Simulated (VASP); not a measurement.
# Mg (P6_3/mmc) in VASP: elastic constants with LDA

Aim: the elastic constants of Mg with LDA.

Program: VASP 6.6.1. These are calculated values, not measurements. Logs are shortened: lines on timing, memory, paths and dates and some standing lists are left out, and cuts for length are marked.

**1. The cell of the first run**

It takes space group P6_3/mmc (No. 194, hexagonal). Conventional cell: a = 3.144 Å, b = 3.144 Å, c = 5.059 Å, α = 90.00°, β = 90.00°, γ = 120.00°. Mg (site symmetry -6m2) has 12 Mg at 3.11 to 3.14 Å within 4.1 Å.

**2. Elastic constants, LDA**

Contents of INCAR:

```
SYSTEM = Mg
PREC = Accurate
ENCUT = 600
EDIFF = 1E-8
ISMEAR = -1
SIGMA = 0.15
LREAL = .FALSE.
LASPH = .TRUE.
NELM = 60
ALGO = Normal
ISIF = 3
LWAVE = .FALSE.
LCHARG = .FALSE.
NBANDS = 9
IBRION = 6
NFREE = 2
POTIM = 0.015
NSW = 1
```

Contents of KPOINTS:

```
regular mesh
0
G
  15 15 8
  0 0 0
```

Contents of POSCAR:

```
Mg
1.0
    3.1440200821      0.0000000000      0.0000000000
   -1.5720100411      2.7228012611      0.0000000000
    0.0000000000      0.0000000000      5.0591023507
Mg
2
Direct
    0.3333333333      0.6666666667      0.2500000000
    0.6666666667      0.3333333333      0.7500000000
```

Potentials or basis: VASP PAW LDA potentials, release 64 (Mg).

On the command line:

```sh
$ cat potpaw_LDA.64/Mg/POTCAR > POTCAR
$ mpirun -np 1 vasp_std > vasp.out
```

OUTCAR:

```text
SYSTEM = Mg
   PREC = Accurate
   ENCUT = 600
   EDIFF = 1E-8
   ISMEAR = -1
   LREAL = .FALSE.
   LASPH = .TRUE.
   NELM = 60
   ISIF = 3
   IBRION = 6
   NFREE = 2
   POTIM = 0.015
   NSW = 1

 ion  position               nearest neighbor table
   1  0.333  0.667  0.250-   2 3.11   2 3.11   2 3.11   2 3.11   2 3.11   2 3.11
   2  0.667  0.333  0.750-   1 3.11   1 3.11   1 3.11   1 3.11   1 3.11   1 3.11

  LATTYP: Found a hexagonal cell.
 ALAT       =     3.1440200821
 C/A-ratio  =     1.6091189683

  Lattice vectors:

 A1 = (   3.1440200821,   0.0000000000,   0.0000000000)
 A2 = (  -1.5720100411,   2.7228012611,   0.0000000000)
 A3 = (   0.0000000000,   0.0000000000,   5.0591023507)

Analysis of symmetry for initial positions (statically):
=====================================================================
 Subroutine PRICEL returns:
 Original cell was already a primitive cell.

 Routine SETGRP: Setting up the symmetry group for a
 hexagonal supercell.

 Subroutine GETGRP returns: Found 24 space group operations
 (whereof 12 operations were pure point group operations)
 out of a pool of 24 trial point group operations.

The static configuration has the point symmetry D_3d.
 The point group associated with its full space group is D_6h.

Analysis of symmetry for dynamics (positions and initial velocities):
=====================================================================
 Subroutine PRICEL returns:
 Original cell was already a primitive cell.

 Routine SETGRP: Setting up the symmetry group for a
 hexagonal supercell.

 Subroutine GETGRP returns: Found 24 space group operations
 (whereof 12 operations were pure point group operations)
 out of a pool of 24 trial point group operations.

The dynamic configuration has the point symmetry D_3d.
 The point group associated with its full space group is D_6h.

 Subroutine INISYM returns: Found 24 space group operations
 (whereof 12 operations are pure point group operations),
 and found     1 'primitive' translations

----------------------------------------------------------------------------------------

                                     Primitive cell

  volume of cell :      43.3087

  direct lattice vectors                    reciprocal lattice vectors
     3.144020082  0.000000000  0.000000000     0.318064126  0.183634409  0.000000000
    -1.572010041  2.722801261  0.000000000     0.000000000  0.367268818  0.000000000
     0.000000000  0.000000000  5.059102351     0.000000000  0.000000000  0.197663524

  length of vectors
     3.144020082  3.144020082  5.059102351     0.367268818  0.367268818  0.197663524

  position of ions in fractional coordinates (direct lattice)
     0.333333333  0.666666667  0.250000000
     0.666666667  0.333333333  0.750000000

  ion indices of the primitive-cell ions
   primitive index   ion index
                 1           1
                 2           2

----------------------------------------------------------------------------------------

 KPOINTS: regular mesh

Automatic generation of k-mesh.
 Grid dimensions read from file:
 generate k-points for:   15   15    8

 Generating k-lattice:

[... 116 lines left out ...]
  --------------------------------------------------------------------------------------
  -------------------------------------------------------------------------------------
  Total       -0.0880411     -0.0880411     -0.0875821      0.0000000     -0.0000000      0.0000000
  in kB       -3.2570253     -3.2570253     -3.2400465      0.0000000     -0.0000000      0.0000000
  external PRESSURE =      -3.2513657 kB  Pullay stress =       0.0000000 kB
[... 89 lines left out ...]
  FREE ENERGIE OF THE ION-ELECTRON SYSTEM (eV)
  ---------------------------------------------------
  free  energy   TOTEN  =        -3.6498478561 eV

  energy  without entropy=       -3.5912340483  energy(sigma->0) =       -3.62054095

[... ionic steps 4 to 14 ...]

--------------------------------------- Ionic step       15  -------------------------------------------

 number of electron       4.0000000 magnetization

------------------------ aborting loop because EDIFF is reached ----------------------------------------
[... 67 lines left out ...]
--------------------------------------- Ionic step       17  -------------------------------------------

 number of electron       4.0000000 magnetization

 Free energy of the ion-electron system (eV)
  ---------------------------------------------------
  ext. energy  EPLUGINS =         0.00000000
  ---------------------------------------------------
  free energy    TOTEN  =        -3.65045644 eV

  energy without entropy =       -3.59181984  energy(sigma->0) =       -3.62113814

 E-fermi :   2.7779     XC(G=0):  -8.8697

 val. band max:        2.7642888872   @ k =   0.3333   0.1333   0.1250
 cond. band min:       2.7856818280   @ k =   0.2667   0.2667   0.2500
 fundamental gap:      0.0213929408
 Fermi energy:         2.7778671573

 k-point     1 :       0.0000    0.0000    0.0000
  band No.  band energies     occupation
      1      -4.3950      2.00000
      2       1.0806      1.99998
      3       1.5908      1.99927
      4      13.9180      0.00000
      5      13.9180      0.00000
      6      14.0587      0.00000
      7      14.0587      0.00000
      8      14.9859      0.00000
      9      16.6004      0.00000
[... 265 lines left out ...]
 k-point    24 :       0.4000    0.2000    0.0000
  band No.  band energies     occupation
      1       1.1027      1.99997
      2       1.1283      1.99997
      3       4.7110      0.00001
      4       6.0720      0.00000
      5       6.4496      0.00000
      6       6.7392      0.00000
      7       8.1850      0.00000
      8      10.0510      0.00000
      9      11.2601      0.00000

 [... further k-points ...]

------------------------ aborting loop because EDIFF is reached ----------------------------------------

  FORCE on cell =-STRESS in cart. coord.  units (eV):
  Direction    XX          YY          ZZ          XY          YZ          ZX
  --------------------------------------------------------------------------------------
  -------------------------------------------------------------------------------------
  Total       -0.0874314     -0.0874314     -0.0859140      0.0000000      0.0000000      0.0000000
  in kB       -3.2344728     -3.2344728     -3.1783356      0.0000000      0.0000000      0.0000000
  external PRESSURE =      -3.2157604 kB  Pullay stress =       0.0000000 kB
[... 17 lines left out ...]
  FREE ENERGIE OF THE ION-ELECTRON SYSTEM (eV)
  ---------------------------------------------------
  free  energy   TOTEN  =        -3.6504564363 eV

  energy  without entropy=       -3.5918198404  energy(sigma->0) =       -3.62113814

 INTERNAL STRAIN TENSORS FROM STRAINED CELLS
 ============================================

 INTERNAL STRAIN TENSOR FOR ION    1 for displacements in x,y,z  (eV/Angst):
          X           Y           Z          XY          YZ          ZX
  --------------------------------------------------------------------------------
  x     0.00000    -0.00000    -0.00000    -0.87468     0.00000     0.00000
  y    -0.86435     0.87758    -0.00000     0.00000    -0.00000    -0.00000
  z     0.00000     0.00000     0.00000    -0.00000     0.00699     0.00000

 INTERNAL STRAIN TENSORS FROM DISPLACED ATOMS
 ============================================

 INTERNAL STRAIN TENSOR FOR ION    1 for displacements in x,y,z  (eV/Angst):
          X           Y           Z          XY          YZ          ZX
  --------------------------------------------------------------------------------
  x     0.00000    -0.00000     0.00000    -0.87272     0.00000     0.00000
  y    -0.87272     0.87272     0.00000    -0.00000     0.00000     0.00000
  z    -0.00000     0.00000     0.00000     0.00000    -0.00000    -0.00000

 INTERNAL STRAIN TENSOR FOR ION    2 for displacements in x,y,z  (eV/Angst):
          X           Y           Z          XY          YZ          ZX
  --------------------------------------------------------------------------------
  x    -0.00000     0.00000     0.00000     0.87272     0.00000     0.00000
  y     0.87272    -0.87272    -0.00000     0.00000     0.00000     0.00000
  z     0.00000    -0.00000    -0.00000     0.00000     0.00000     0.00000

 Eigenvectors and eigenvalues of the dynamical matrix
 ----------------------------------------------------

   1 f  =    7.787549 THz    48.930616 2PiTHz  259.764688 cm-1    32.206702 meV
             X         Y         Z           dx          dy          dz
     -0.000000  1.815201  1.264776    -0.000000    0.000000    0.707107
      1.572010  0.907600  3.794327     0.000000    0.000000   -0.707107
[... 16 lines left out ...]
   5 f  =    0.000000 THz     0.000000 2PiTHz    0.000000 cm-1     0.000000 meV
             X         Y         Z           dx          dy          dz
     -0.000000  1.815201  1.264776    -0.000000    0.000000    0.707107
      1.572010  0.907600  3.794327     0.000000    0.000000    0.707107

   6 f/i=    0.000000 THz     0.000000 2PiTHz    0.000002 cm-1     0.000000 meV
             X         Y         Z           dx          dy          dz
     -0.000000  1.815201  1.264776    -0.036999    0.706138    0.000000
      1.572010  0.907600  3.794327    -0.036999    0.706138    0.000000

--------------------------------------------------------------------------------------------------------

 ELASTIC MODULI CONTR FROM IONIC RELAXATION (kBar)
 Direction    XX          YY          ZZ          XY          YZ          ZX
 --------------------------------------------------------------------------------
 XX         -36.5143     36.5143      0.0000      0.0000      0.0000      0.0000
 YY          36.5143    -36.5143     -0.0000      0.0000     -0.0000     -0.0000
 ZZ           0.0000     -0.0000     -0.0000      0.0000      0.0000      0.0000
 XY           0.0000      0.0000      0.0000    -36.5143     -0.0000     -0.0000
 YZ           0.0000     -0.0000      0.0000     -0.0000     -0.0000     -0.0000
 ZX           0.0000     -0.0000      0.0000     -0.0000     -0.0000     -0.0000
 --------------------------------------------------------------------------------

 TOTAL ELASTIC MODULI (kBar)
 Direction    XX          YY          ZZ          XY          YZ          ZX
 --------------------------------------------------------------------------------
 XX         685.1116    283.1500    220.6123     -0.0000      0.0000      0.0000
 YY         283.1500    685.1116    220.6123     -0.0000      0.0000     -0.0000
 ZZ         220.6123    220.6123    749.9237     -0.0000      0.0000      0.0000
 XY          -0.0000     -0.0000     -0.0000    200.9808     -0.0000      0.0000
 YZ          -0.0000      0.0000      0.0000      0.0000    198.8259     -0.0000
 ZX          -0.0000     -0.0000      0.0000      0.0000     -0.0000    198.8259
 --------------------------------------------------------------------------------
```

Run time: 24 min. Hardware: 1 thread of Oxide Virtual Turin-like, shared host; peak memory 0.51 GiB.

What came out:

```
Voigt bulk modulus            : 39 GPa
Highest phonon frequency at Γ : 260 cm⁻¹
```

Phonon frequencies in cm⁻¹ (negative: imaginary):
```
              q point        frequencies
(0.000, 0.000, 0.000)  0 0 0 131 131 260
```

Elastic tensor in Voigt notation (GPa, in the Cartesian axes of the cell as first typed):
```
68 28 22  0  0  0
28 68 22  0  0  0
22 22 75  0  0  0
 0  0  0 20  0  0
 0  0  0  0 20  0
 0  0  0  0  0 20
```

Clamped-ion elastic tensor (GPa):
```
72 24 22  0  0  0
24 72 22  0  0  0
22 22 75  0  0  0
 0  0  0 20  0  0
 0  0  0  0 20  0
 0  0  0  0  0 24
```

Pressure term: the cell is under a tension of 0.33 GPa (a pressure of −0.33 GPa), the mean of the first three numbers on OUTCAR's first "in kB" line. With IBRION = 6, VASP's tables follow a convention in which the nine constants of the upper-left block (C11, C12, …, C33) lack the cell's pressure, while stability, moduli and sound speeds follow from the slopes of stress against strain, which include it. So 0.33 GPa was taken from those nine, and the others, such as C44, are unchanged. That makes C11 68 GPa in place of 69, and the Voigt bulk modulus 39 GPa in place of 40. The table in the OUTCAR excerpt is as VASP printed it.
